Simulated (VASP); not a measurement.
LaNbO: single point with PBE

The system is LaNbO.

```xyz
6
Lattice="3.3808 0.0000 0.0000 -1.6904 2.9279 0.0000 0.0000 0.0000 11.1744" Properties=species:S:1:pos:R:3 pbc="T T T"
La    0.0000    1.9519    2.7286
La    1.6904    0.9760    8.3158
Nb    0.0000    0.0000    0.0414
Nb    0.0000    0.0000    5.6286
O     1.6904    0.9760    1.0812
O     0.0000    1.9519    6.6684
```

The cell was generated, and may not be a known phase.

* Program: VASP 6.6.1
* Task: single point
* Functional: PBE
* Potentials or basis: VASP PAW PBE potentials, release 64 (La, Nb_sv, O)
* Cutoff: 600 eV
* k mesh: 6 × 6 × 2
* Occupations: gaussian, width 0.2 eV
* Spin: no spin polarisation
* Dipole correction: no
* Further INCAR settings: ALGO = Normal; EDIFF = 1e-06; NBANDS = 39

```yaml
Pressure: 0.2 GPa
Largest_force: 0.084 eV/Å
Band_gap_on_the_k_mesh: zero (filled and empty bands touch)
```

Forces in eV/Å, atoms in the order of the input:
```
La   0.000  0.000 -0.042
La   0.000  0.000 -0.042
Nb   0.000  0.000 -0.042
Nb   0.000  0.000 -0.042
O    0.000  0.000  0.084
O    0.000  0.000  0.084
```

Stress tensor (GPa, compression positive):
```
 0.26  0.00  0.00
 0.00  0.26  0.00
 0.00  0.00 -0.07
```

Levels at points of the mesh, in eV from the Fermi level:
```tsv
k point	band 27	band 28	band 29	band 30	band 31	band 32	band 33	band 34
(0.00, 0.00, 0.00)	-0.85	-0.23	0.06	0.06	0.10	0.10	0.25	0.45
(0.50, 0.00, 0.00)	-1.03	-0.97	-0.55	-0.23	0.19	1.03	1.31	1.43
(0.00, 0.00, 0.50)	-0.45	-0.45	0.07	0.07	0.07	0.07	0.35	0.35
(0.50, 0.00, 0.50)	-1.02	-1.02	-0.40	-0.40	0.48	0.48	1.36	1.36
```

Run time: 3 min on 1 thread of Intel Xeon 8481C, on a shared host, peak memory 0.3 GiB.

Caveat: spin-orbit coupling is left out, which moves the levels of the heavy elements.
